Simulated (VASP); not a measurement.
# RbAlCd2B2 (P4/mmm) in VASP: single point with PBE

Aim: the single point of RbAlCd2B2 with PBE.

All numbers are computed with VASP 6.6.1; they aren't measurements. Logs are shortened: lines on timing, memory, paths and dates and some standing lists are left out, and cuts for length are marked.

### Step 1. The cell of the first run

It takes space group P4/mmm (No. 123, tetragonal). The conventional cell has a = 4.398 Å, b = 4.398 Å, c = 5.660 Å, α = 90.00°, β = 90.00°, γ = 90.00°. Rb (site symmetry 4/mmm) has 2 Al at 2.83 Å and 8 B at 3.36 Å and 8 Cd at 3.58 Å within 3.7 Å. Within 2.9 Å of Al (site symmetry 4/mmm) lie 4 Cd at 2.20 Å and 2 Rb at 2.83 Å. Cd (site symmetry mmm) has 2 Al at 2.20 Å and 4 B at 2.70 Å within 2.9 Å. Within 3.5 Å of B (site symmetry 4mm) lie 2 B at 2.52 to 3.14 Å and 4 Cd at 2.70 Å and 4 Rb at 3.36 Å and 4 Al at 3.48 Å.

The cell was generated, and may not be a known phase.

### Step 2. Single point, PBE

INCAR

```
PREC     = Accurate       # precision mode
ENCUT    = 500            # plane-wave cutoff, eV
EDIFF    = 1E-6           # SCF threshold, eV
ISMEAR   = 0              # smearing method
SIGMA    = 0.1            # smearing width, eV
LREAL    = F              # projectors in reciprocal space
LASPH    = T              # aspherical terms in the spheres
NELM     = 120            # most SCF steps
ALGO     = Normal         # electronic algorithm
ISIF     = 2              # what is computed and relaxed
LWAVE    = F              # write WAVECAR
LCHARG   = F              # write CHGCAR
GGA      = PE             # functional
NBANDS   = 30             # bands
GGA_COMPAT= F
```

KPOINTS

```
Automatic mesh
0
Gamma
  4 4 4
```

POSCAR

```
RbAlCd2B2
1.0
    4.3984951200      0.0000000000      0.0000000000
    0.0000000000      4.3984951200      0.0000000000
    0.0000000000      0.0000000000      5.6599609500
Rb Al Cd B
1 1 2 2
Direct
    0.0000000000      0.0000000000      0.5000000000
    0.0000000000      0.0000000000      0.0000000000
    0.5000000000      0.0000000000      0.0000000000
    0.0000000000      0.5000000000      0.0000000000
    0.5000000000      0.5000000000      0.7223759900
    0.5000000000      0.5000000000      0.2776240100
```

Potentials or basis: VASP PAW PBE potentials, release 64 (Rb_sv, Al, Cd, B).

Command:

```console
cat potpaw_PBE.64/Rb_sv/POTCAR potpaw_PBE.64/Al/POTCAR potpaw_PBE.64/Cd/POTCAR potpaw_PBE.64/B/POTCAR > POTCAR
mpirun -np 1 vasp_std > vasp.out
```

OUTCAR:

```text
PREC = Accurate
   ENCUT = 500
   EDIFF = 1E-6
   ISMEAR = 0
   LREAL = F
   LASPH = T
   NELM = 120
   ISIF = 2
   GGA = PE

 ion  position               nearest neighbor table
   1  0.000  0.000  0.500-   2 2.83   2 2.83   6 3.36   5 3.36   5 3.36   6 3.36   5 3.36   6 3.36
                             5 3.36   6 3.36   3 3.58   4 3.58   3 3.58   3 3.58   4 3.58   3 3.58
   2  0.000  0.000  0.000-   3 2.20   4 2.20   4 2.20   3 2.20   1 2.83   1 2.83
   3  0.500  0.000  0.000-   2 2.20   2 2.20   6 2.70   5 2.70   6 2.70   5 2.70   4 3.11   4 3.11
                             4 3.11   4 3.11   1 3.58   1 3.58   1 3.58   1 3.58
   4  0.000  0.500  0.000-   2 2.20   2 2.20   6 2.70   5 2.70   5 2.70   6 2.70   3 3.11   3 3.11
                             3 3.11   3 3.11   1 3.58   1 3.58   1 3.58   1 3.58
   5  0.500  0.500  0.722-   3 2.70   4 2.70   3 2.70   4 2.70   1 3.36   1 3.36   1 3.36   1 3.36

   6  0.500  0.500  0.278-   3 2.70   4 2.70   3 2.70   4 2.70   1 3.36   1 3.36   1 3.36   1 3.36

  LATTYP: Found a simple tetragonal cell.
 ALAT       =     4.3984951200
 C/A-ratio  =     1.2867948686

  Lattice vectors:

 A1 = (   4.3984951200,   0.0000000000,   0.0000000000)
 A2 = (   0.0000000000,   4.3984951200,   0.0000000000)
 A3 = (   0.0000000000,   0.0000000000,   5.6599609500)

Analysis of symmetry for initial positions (statically):
=====================================================================
 Subroutine PRICEL returns:
 Original cell was already a primitive cell.

 Routine SETGRP: Setting up the symmetry group for a
 simple tetragonal supercell.

 Subroutine GETGRP returns: Found 16 space group operations
 (whereof 16 operations were pure point group operations)
 out of a pool of 16 trial point group operations.

The static configuration has the point symmetry D_4h.

Analysis of symmetry for dynamics (positions and initial velocities):
=====================================================================
 Subroutine PRICEL returns:
 Original cell was already a primitive cell.

 Routine SETGRP: Setting up the symmetry group for a
 simple tetragonal supercell.

 Subroutine GETGRP returns: Found 16 space group operations
 (whereof 16 operations were pure point group operations)
 out of a pool of 16 trial point group operations.

The dynamic configuration has the point symmetry D_4h.

 Subroutine INISYM returns: Found 16 space group operations
 (whereof 16 operations are pure point group operations),
 and found     1 'primitive' translations

----------------------------------------------------------------------------------------

                                     Primitive cell

  volume of cell :     109.5019

  direct lattice vectors                    reciprocal lattice vectors
     4.398495120  0.000000000  0.000000000     0.227350485  0.000000000  0.000000000
     0.000000000  4.398495120  0.000000000     0.000000000  0.227350485  0.000000000
     0.000000000  0.000000000  5.659960950     0.000000000  0.000000000  0.176679664

  length of vectors
     4.398495120  4.398495120  5.659960950     0.227350485  0.227350485  0.176679664

  position of ions in fractional coordinates (direct lattice)
     0.000000000  0.000000000  0.500000000
     0.000000000  0.000000000  0.000000000
     0.500000000  0.000000000  0.000000000
     0.000000000  0.500000000  0.000000000
     0.500000000  0.500000000  0.722375990
     0.500000000  0.500000000  0.277624010

  ion indices of the primitive-cell ions
   primitive index   ion index
                 1           1
                 2           2
                 3           3
                 4           4
                 5           5
                 6           6

----------------------------------------------------------------------------------------

 KPOINTS: Automatic mesh

Automatic generation of k-mesh.
 Grid dimensions read from file:
 generate k-points for:    4    4    4

 Generating k-lattice:

  Cartesian coordinates                     Fractional coordinates (reciprocal lattice)
     0.056837621  0.000000000  0.000000000     0.250000000  0.000000000  0.000000000
     0.000000000  0.056837621  0.000000000     0.000000000  0.250000000  0.000000000
     0.000000000  0.000000000  0.044169916     0.000000000  0.000000000  0.250000000

  Length of vectors
     0.056837621  0.056837621  0.044169916

  Shift w.r.t. Gamma in fractional coordinates (k-lattice)
     0.000000000  0.000000000  0.000000000

 Subroutine IBZKPT returns following result:
 ===========================================

 Found     18 irreducible k-points:

 Following reciprocal coordinates:
            Coordinates               Weight
  0.000000  0.000000  0.000000      1.000000
  0.250000  0.000000  0.000000      4.000000
  0.500000  0.000000  0.000000      2.000000
  0.250000  0.250000  0.000000      4.000000
  0.500000  0.250000  0.000000      4.000000
  0.500000  0.500000  0.000000      1.000000
[... 10 lines left out ...]
  0.500000  0.250000  0.500000      4.000000
  0.500000  0.500000  0.500000      1.000000
   k-points           NKPTS =     18   k-points in BZ     NKDIM =     18   number of bands    NBANDS=     30
   number of dos      NEDOS =    301   number of ions     NIONS =      6
   total plane-waves  NPLWV =  43008
   dimension x,y,z NGX =    32 NGY =   32 NGZ =   42
   dimension x,y,z NGXF=    64 NGYF=   64 NGZF=   84
   ions per type =               1   1   2   2
   NGX,Y,Z   is equivalent  to a cutoff of  12.09, 12.09, 12.34 a.u.
   NGXF,Y,Z  is equivalent  to a cutoff of  24.19, 24.19, 24.67 a.u.
 SYSTEM =  unknown system
   PREC   = accura    normal or accurate (medium, high low for compatibility)
   ISTART =      0    job   : 0-new  1-cont  2-samecut
   ICHARG =      2    charge: 1-file 2-atom 10-const
   ISPIN  =      1    spin polarized calculation?
   LNONCOLLINEAR =      F non collinear calculations
   LSORBIT =      F    spin-orbit coupling
   LASPH  =      T    aspherical Exc in radial PAW
   ENCUT  =  500.0 eV  36.75 Ry    6.06 a.u.   8.02  8.02 10.32*2*pi/ulx,y,z
   NELM   =    120;   NELMIN=  2; NELMDL= -5     # of ELM steps
   EDIFF  = 0.1E-05   stopping-criterion for ELM
   LREAL  =      F    real-space projection
   EDIFFG = 0.1E-04   stopping-criterion for IOM
   NSW    =      0    number of steps for IOM
   IBRION =     -1    ionic relax: 0-MD 1-quasi-New 2-CG
   NFREE  =      0    steps in history (QN), initial steepest desc. (CG)
   ISIF   =      2    stress and relaxation
   ISYM   =      2    0-nonsym 1-usesym 2-fastsym
   POTIM  = 0.5000    time-step for ionic-motion
   TEBEG  =    0.0;   TEEND  =   0.0 temperature during run
   PSTRESS=    0.0 pullay stress
   NELECT =      42.0000    total number of electrons
   NUPDOWN=      -1.0000    fix difference up-down
   EMIN   =  10.00;   EMAX   =-10.00  energy-range for DOS
   EFERMI =   0.00;   METHOD = LEGACY
   ISMEAR =     0;   SIGMA  =   0.10  broadening in eV -4-tet -1-fermi 0-gaus
   EFERMI_NEDOS =   21; number of points for ismear=-14 and -15
   IALGO  =     38    algorithm
   IMIX   =      4    mixing-type and parameters
     AMIX     =   0.40;   BMIX     =  1.00
     AMIX_MAG =   1.60;   BMIX_MAG =  1.00
  volume/ion in A,a.u.               =      18.25       123.16
  Fermi-wavevector in a.u.,A,eV,Ry     =   1.189462  2.247758 19.249805  1.414821
  Thomas-Fermi vector in A             =   2.325569
   LORBIT       =      0    0 simple, 1 ext, 2 COOP (PROOUT), +10 PAW based schemes
   GGA     = PE    functional components
   LHFCALC =     F    Hartree Fock is set to
   AEXX    =    0.0000 exact exchange contribution
   IVDW    =     0    specifies the selected vdW correction
   LEPSILON=     F    determine dielectric tensor
   LRPA    =     F    only Hartree local field effects (RPA)
 non-spin polarized calculation
 Gauss-broadening in eV      SIGMA  =   0.10
  energy-cutoff  :      500.00
  volume of cell :      109.50
 maximum number of plane-waves:      2832
   NGX = 17   NGY = 17   NGZ = 21

 number of electron      41.9999995 magnetization

 Free energy of the ion-electron system (eV)
  ---------------------------------------------------
  ext. energy  EPLUGINS =         0.00000000
  ---------------------------------------------------
  free energy    TOTEN  =        -8.06281193 eV

  energy without entropy =       -8.04313535  energy(sigma->0) =       -8.05297364

 E-fermi :   3.5553     XC(G=0): -10.1967

 val. band max:        3.5400990747   @ k =   0.5000   0.0000   0.2500
 cond. band min:       3.5632341636   @ k =   0.0000   0.0000   0.2500
 fundamental gap:      0.0231350888
 Fermi energy:         3.5552834637

 k-point     1 :       0.0000    0.0000    0.0000
  band No.  band energies     occupation
      1     -23.3431      2.00000
      2      -8.3373      2.00000
      3      -8.2290      2.00000
      4      -7.3699      2.00000
      5      -7.3699      2.00000
      6      -7.0399      2.00000
[... 22 lines left out ...]
     29       8.9266      0.00000
     30       9.1722      0.00000

 k-point     2 :       0.2500    0.0000    0.0000
  band No.  band energies     occupation
      1     -23.3378      2.00000
      2      -8.2556      2.00000
      3      -8.0343      2.00000
      4      -7.5890      2.00000
      5      -7.3595      2.00000
      6      -6.8614      2.00000
[... 22 lines left out ...]
     29       8.9074      0.00000
     30       9.3827      0.00000

 k-point     3 :       0.5000    0.0000    0.0000
  band No.  band energies     occupation
      1     -23.3325      2.00000
      2      -8.2809      2.00000
      3      -7.7839      2.00000
      4      -7.5362      2.00000
      5      -7.3468      2.00000
      6      -7.0188      2.00000
[... 484 lines left out ...]
     29       9.8690      0.00000
     30      10.1563      0.00000

 k-point    18 :       0.5000    0.5000    0.5000
  band No.  band energies     occupation
      1     -23.3212      2.00000
      2      -8.2982      2.00000
      3      -7.5815      2.00000
      4      -7.5815      2.00000
      5      -7.2773      2.00000
      6      -7.2773      2.00000
[... 22 lines left out ...]
     29      10.5063      0.00000
     30      11.1016      0.00000

------------------------ aborting loop because EDIFF is reached ----------------------------------------

  FORCE on cell =-STRESS in cart. coord.  units (eV):
  Direction    XX          YY          ZZ          XY          YZ          ZX
  --------------------------------------------------------------------------------------
  -------------------------------------------------------------------------------------
  Total       20.8582054     20.8582054      4.4397697      0.0000000      0.0000000      0.0000000
  in kB      305.1868798    305.1868798     64.9605005      0.0000000      0.0000000      0.0000000
  external PRESSURE =     225.1114201 kB  Pullay stress =       0.0000000 kB

 VOLUME and BASIS-vectors are now :
 -----------------------------------------------------------------------------
  energy-cutoff  :      500.00
  volume of cell :      109.50
      direct lattice vectors                 reciprocal lattice vectors
     4.398495120  0.000000000  0.000000000     0.227350485  0.000000000  0.000000000
     0.000000000  4.398495120  0.000000000     0.000000000  0.227350485  0.000000000
     0.000000000  0.000000000  5.659960950     0.000000000  0.000000000  0.176679664

 POSITION                                       TOTAL-FORCE (eV/Angst)
 -----------------------------------------------------------------------------------
      0.00000      0.00000      2.82998        -0.000000     -0.000000      0.000000
      0.00000      0.00000      0.00000        -0.000000     -0.000000      0.000000
      2.19925      0.00000      0.00000        -0.000000     -0.000000      0.000000
      0.00000      2.19925      0.00000        -0.000000     -0.000000      0.000000
      2.19925      2.19925      4.08862        -0.000000     -0.000000     -0.805733
      2.19925      2.19925      1.57134         0.000000      0.000000      0.805733
 -----------------------------------------------------------------------------------
    total drift:                                0.000000      0.000000     -0.000000

  FREE ENERGIE OF THE ION-ELECTRON SYSTEM (eV)
  ---------------------------------------------------
  free  energy   TOTEN  =        -8.0628119265 eV

  energy  without entropy=       -8.0431353492  energy(sigma->0) =       -8.05297364
```

Wall time 69 s (1 thread of Intel Xeon 8481C, shared host); peak memory 0.23 GiB.

What came out:

| Quantity | Value |
| --- | --- |
| Free energy | -8.0628 eV |
| Pressure | 22.5 GPa |
| Largest force | 0.806 eV/Å |
| Band gap on the k mesh | zero (bands 21 and 22 overlap by 1.68 eV) |

Forces in eV/Å, atoms in the order of the input:
```
Rb   0.000  0.000  0.000
Al   0.000  0.000  0.000
Cd   0.000  0.000  0.000
Cd   0.000  0.000  0.000
B    0.000  0.000 -0.806
B    0.000  0.000  0.806
```

Levels at points of the mesh, in eV from the Fermi level:
```csv
k point,band 19,band 20,band 21,band 22,band 23,band 24
"(0.00, 0.00, 0.00)",-2.51,-0.24,-0.03,1.68,1.68,1.70
"(0.50, 0.00, 0.00)",-0.91,-0.79,-0.55,-0.03,0.77,2.13
"(0.50, 0.50, 0.00)",-2.94,-2.60,-1.27,-1.27,2.47,2.47
"(0.00, 0.00, 0.50)",-1.51,-1.36,0.41,1.00,1.00,1.32
"(0.50, 0.00, 0.50)",-0.45,-0.39,-0.09,0.48,0.51,0.77
"(0.50, 0.50, 0.50)",-4.70,-1.25,-1.25,0.87,1.25,2.01
```

Caveat: the stress differs along the axes, from 6 to 31 GPa.

The gap in the log of VASP goes by the Fermi energy; the results here count the filled bands.